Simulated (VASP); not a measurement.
**ZrFe5Co14: single point with PBE**

System: ZrFe5Co14.

```xyz
20
Lattice="6.0450 -0.0588 -0.2216 -0.0588 6.4854 -0.0246 -0.2216 -0.0246 6.0709" Properties=species:S:1:pos:R:3 pbc="T T T"
Co    4.6417    0.2463    1.0882
Co    5.2335    3.4082    4.2632
Co    4.7401    5.3232    2.8924
Co    2.3377    1.9667    1.3294
Co    4.3060    3.2264    1.8019
Co    3.3767    2.7528    5.6303
Co    1.3699    5.6462    3.6053
Co    3.1204    5.0015    1.1712
Co    3.3435    5.2137    4.8169
Co    5.4717    4.4579    0.3638
Co    4.0303    1.3949    4.3545
Co    5.6351   -0.3438    4.9896
Co    2.9670    0.6224    2.8631
Co    2.5037    3.2647    3.4982
Fe    0.8520    5.9343    1.2637
Fe    1.9695    1.1727    5.3050
Fe    1.3028    4.2022    5.5658
Fe    6.2046    1.9598    0.2354
Fe    1.0749    3.7641    2.0468
Zr    0.2735    1.5814    3.1666
```

* Program: VASP 6.6.1
* Task: single point
* Functional: PBE
* Potentials or basis: VASP PAW PBE potentials, release 64 (Co, Fe, Zr_sv)
* Cutoff: 400 eV
* k mesh: 1 × 1 × 1, shifted
* Occupations: fermi-dirac, width 0.162 eV
* Spin: no spin polarisation

```json
{"Pressure": "-2.7 GPa", "Largest force": "5.358 eV/Å"}
```

Forces on the atoms (eV/Å):
```
Co   0.014  1.371 -1.292
Co   0.051  1.240 -0.039
Co   0.765  0.099 -0.137
Co  -0.264  0.426 -0.315
Co   0.723 -2.182  1.356
Co   0.096  4.268  3.238
Co  -0.840 -0.776  0.148
Co  -1.500  0.256 -0.140
Co   0.041  0.333  0.429
Co  -1.410 -0.898 -0.459
Co   3.019 -2.253 -0.325
Co   0.803  0.975 -0.092
Co  -0.135 -1.787 -1.449
Co   1.108  0.098  0.829
Fe   1.576  1.996 -0.220
Fe  -1.767 -2.489 -0.229
Fe  -0.186 -0.696  0.512
Fe  -0.563  0.462 -0.806
Fe  -1.396  0.927 -1.374
Zr  -0.135 -1.370  0.363
```

Stress tensor (GPa, compression positive):
```
-2.51  2.84  3.44
 2.84 -5.59  0.08
 3.44  0.08  0.04
```

Levels at points of the mesh, in eV from the Fermi level:
```tsv
k point	band 86	band 87	band 88	band 89	band 90	band 91	band 92	band 93
(0.25, 0.25, 0.25)	-0.14	-0.08	-0.05	-0.02	0.01	0.05	0.10	0.13
```

It took 89 s on 1 thread of Intel(R) Xeon(R) 6975P-C (Granite Rapids) (shared host), peak memory 0.25 GiB.

Caveat: the atoms stand as in a frame of molecular dynamics; the run has no spin polarisation. Spin polarisation is off, so any magnetic state and its effect on volume and gap are missing.
